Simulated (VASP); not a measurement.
Wanted: the native input for a VASP 6.6.1 run.

* Task: relaxation of cell and atoms
* Functional: b88 exchange, pbe correlation
* Potentials or basis: VASP PAW PBE potentials, release 64 (In_d, As)
* Cutoff: 500 eV
* k mesh: 8 × 8 × 8
* Occupations: methfessel-paxton, width 0.1 eV
* Spin: non-collinear spin, zero start, spin-orbit coupling
* Starting moments: [[0.0, 0.0, 0.0], [0.0, 0.0, 0.0]] μB
* Dipole correction: no
* Further INCAR settings: ALGO = Normal; EDIFF = 1e-07; IBRION = 2; EDIFFG = -0.01; NSW = 60; ISIF = 3

The structure of InAs lies in POSCAR:

```
InAs
1.0
    0.0000000000      3.0180000000      3.0180000000
    3.0180000000      0.0000000000      3.0180000000
    3.0180000000      3.0180000000      0.0000000000
In As
1 1
Direct
    0.0000000000      0.0000000000      0.0000000000
    0.7500000000      0.7500000000      0.7500000000
```

These files were run (other wordings do the same):

INCAR

```
PREC     = Accurate       # precision mode
ENCUT    = 500            # plane-wave cutoff, eV
EDIFF    = 1E-7           # SCF threshold, eV
ISMEAR   = 1              # smearing method
SIGMA    = 0.1            # smearing width, eV
LREAL    = F              # projectors in reciprocal space
LASPH    = T              # aspherical terms in the spheres
NELM     = 200            # most SCF steps
ALGO     = Normal         # electronic algorithm
ISIF     = 3              # what is computed and relaxed
LWAVE    = F              # write WAVECAR
LCHARG   = F              # write CHGCAR
MAGMOM   = 0 0 0 0 0 0    # initial moments
LORBIT   = 11             # projections on sites
LSORBIT  = T              # spin-orbit coupling
GGA_COMPAT= F            
LORBMOM  = T            
GGA      = LIBXC          # functional
LIBXC1   = GGA_X_B88    
LIBXC2   = GGA_C_PBE    
IBRION   = 2              # ionic algorithm
NSW      = 60             # ionic steps
EDIFFG   = -0.01          # ionic threshold
NELMIN   = 4
```

KPOINTS

```
Automatic mesh
0
Gamma
  8 8 8
```

Potentials or basis: VASP PAW PBE potentials, release 64 (In_d, As).

Command:

```bash
$ cat potpaw_PBE.64/In_d/POTCAR potpaw_PBE.64/As/POTCAR > POTCAR
$ mpirun -np 1 vasp_ncl > vasp.out
```

Results of the run:

| Property | Result |
| --- | --- |
| Relaxed volume | 29.53 Å³/atom |
| Relaxed cell | a = 4.371 Å, b = 4.371 Å, c = 4.371 Å, α = 60.00°, β = 60.00°, γ = 60.00° |
| Space group after relaxing (to 0.1 Å) | F-43m (No. 216) |
| Energy gained by relaxing | 24.7 meV/atom |
| Ionic steps | 3 |
| Pressure after relaxing | 0.0 GPa |
| Net moment | 0.00 μB per cell |
| Valence electrons inside the program's atomic spheres | In 11.40; As 2.78 |

Caveat: the PAW data sets were made with another functional, which shifts forces and pressure a little.

It took 7 min on 1 thread of AMD EPYC 7R43 64-Core Processor (Zen 3) (shared host), peak memory 0.33 GiB.
